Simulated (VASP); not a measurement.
Write the native input for VASP 6.6.1 that does the following.

```yaml
Task: relaxation of cell and atoms
Functional: revPBE
Dispersion: D3(BJ)
Potentials_or_basis: VASP PAW PBE potentials, release 64 (Br, K_sv)
Cutoff: 600 eV
k_mesh: 7 × 7 × 7
Occupations: fermi-dirac, width 0.05 eV
Spin: no spin polarisation
Dipole_correction: no
Further_INCAR_settings: ALGO = Normal; EDIFF = 1e-06; IBRION = 2; EDIFFG = -0.01; NSW = 60; ISIF = 3
```

The structure of KBr lies in POSCAR:

```
KBr
1.0
    0.0000000000      3.3000000000      3.3000000000
    3.3000000000      0.0000000000      3.3000000000
    3.3000000000      3.3000000000      0.0000000000
Br K
1 1
Direct
    0.5000000000      0.5000000000      0.5000000000
    0.0000000000      0.0000000000      0.0000000000
```

One way to write it, as run:

INCAR

```
PREC     = Accurate       # precision mode
ENCUT    = 600            # plane-wave cutoff, eV
EDIFF    = 1E-6           # SCF threshold, eV
ISMEAR   = -1             # smearing method
SIGMA    = 0.05           # smearing width, eV
LREAL    = F              # projectors in reciprocal space
LASPH    = T              # aspherical terms in the spheres
NELM     = 80             # most SCF steps
ALGO     = Normal         # electronic algorithm
ISIF     = 3              # what is computed and relaxed
LWAVE    = F              # write WAVECAR
LCHARG   = F              # write CHGCAR
GGA      = RE             # functional
IVDW     = 12             # dispersion correction
IBRION   = 2              # ionic algorithm
NSW      = 60             # ionic steps
EDIFFG   = -0.01          # ionic threshold
```

KPOINTS

```
regular mesh
0
Gamma
  7 7 7
```

Potentials or basis: VASP PAW PBE potentials, release 64 (Br, K_sv).

Run with:

```bash
$ cat potpaw_PBE.64/Br/POTCAR potpaw_PBE.64/K_sv/POTCAR > POTCAR
$ mpirun -np 1 vasp_std > vasp.out
```

Results of the run:

The relaxed volume is 36.24 Å³/atom. The relaxed cell is a = 4.680 Å, b = 4.680 Å, c = 4.680 Å, α = 60.00°, β = 60.00°, γ = 60.00°. The space group after relaxing (to 0.1 Å) is Fm-3m (No. 225) and the energy gained by relaxing is 0.1 meV/atom. The ionic steps are 3 and the pressure after relaxing is 0.0 GPa. The band gap on the k mesh is 4.70 eV and the dispersion energy per atom is -0.374 eV.

Caveat: the PAW data sets were made with another functional, which shifts forces and pressure a little; an odd mesh through Γ misses points on the zone boundary, where band edges can lie.

It took 23 s on 1 thread of Intel(R) Xeon(R) 6975P-C (Granite Rapids), with other jobs on the host, peak memory 0.26 GiB.
